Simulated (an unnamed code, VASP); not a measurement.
Mo in VASP and in the unnamed code

Contents of INCAR:

```
PREC = Accurate
ENCUT = 600
EDIFF = 1E-6
ISMEAR = 0
SIGMA = 0.15
LREAL = False
LASPH = True
NELM = 100
ALGO = Fast
ISIF = 3
LWAVE = False
LCHARG = False
GGA = PS
IBRION = 2
NSW = 100
EDIFFG = -0.01
```

Contents of KPOINTS:

```
regular mesh
0
Gamma
  12 12 14
```

Contents of POSCAR:

```
Mo
1.0
    2.7270264303     -0.0204196298      0.0189679185
   -1.3811971332      2.3609759680     -0.0173591967
    0.0172369145     -0.0082636683      2.5313409087
Mo
1
Direct
    0.0000000000      0.0000000000      0.5000000000
```

Input for the unnamed code:

```yaml
crystal:
  lattice:
    - [2.7270264303, -0.0204196298, 0.0189679185]
    - [-1.3811971332, 2.360975968, -0.0173591967]
    - [0.0172369145, -0.0082636683, 2.5313409087]
  atoms:
    - { symbol: Mo, position: [0.0, 0.0, 0.5] }
basis:
  ecutwfc: 420
kpoints:
  mp_grid: { grid: [12, 12, 14] }
hamiltonian:
  xc: pbesol
scf:
  occupations: { method: gaussian, width: 0.15 }
output:
  forces: true
  stress: true
  eigenvalues: true
  write_density: true
  write_potential: true
  elf: true
  volumetric_format: npy
relax:
  adjacent_minimum: "off"
  f_tol: 0.01
  max_steps: 80
  cell: { stress_tol: 0.1 }
```

Change from the starting cell: cell sheared at random, sigma 0.01, atoms nudged by 0.01 Å; relaxed back.

Alike in both runs: task relaxation of cell and atoms; functional PBEsol; k mesh 12 × 12 × 14; occupations gaussian, width 0.15 eV; no spin polarisation.

|  | VASP | unnamed code |
| --- | --- | --- |
| version | VASP 6.6.1 | unnamed code |
| potentials or method | VASP PAW PBE potentials, release 64 (Mo_sv) | scalar-relativistic, plane waves, PAW |
| plane-wave cutoff (eV) | 600 | 420 |
| valence electrons in the cell | 14 | 14 |

```csv
,VASP,unnamed code,unnamed code less VASP
"gap on the k mesh at the Fermi level, each at its own relaxed structure (eV)",none,none,-
relaxed volume (Å³/atom),15.35,15.33,-0.013
relaxed length of the cell vector where the two differ most in proportion (Å),2.706,2.709,+0.0034
```

VASP's potentials were made for PBE, not for PBEsol. A gap of «none» marks a metal or a gap that the smearing closes.

Run times:

- unnamed code: 189 s of wall time on 1 thread of an Intel Xeon Platinum 8375C (Ice Lake), started by `dft run input.yaml --threads 1 --pin off --max-ram 2560MiB --backend cpu --events-out ev --progress --plain --runs-dir out`.

Each time is that of a single run on a shared host, so it is rough. The unnamed code's time covers its whole relaxation, of 20 steps. The unnamed code was a development build.
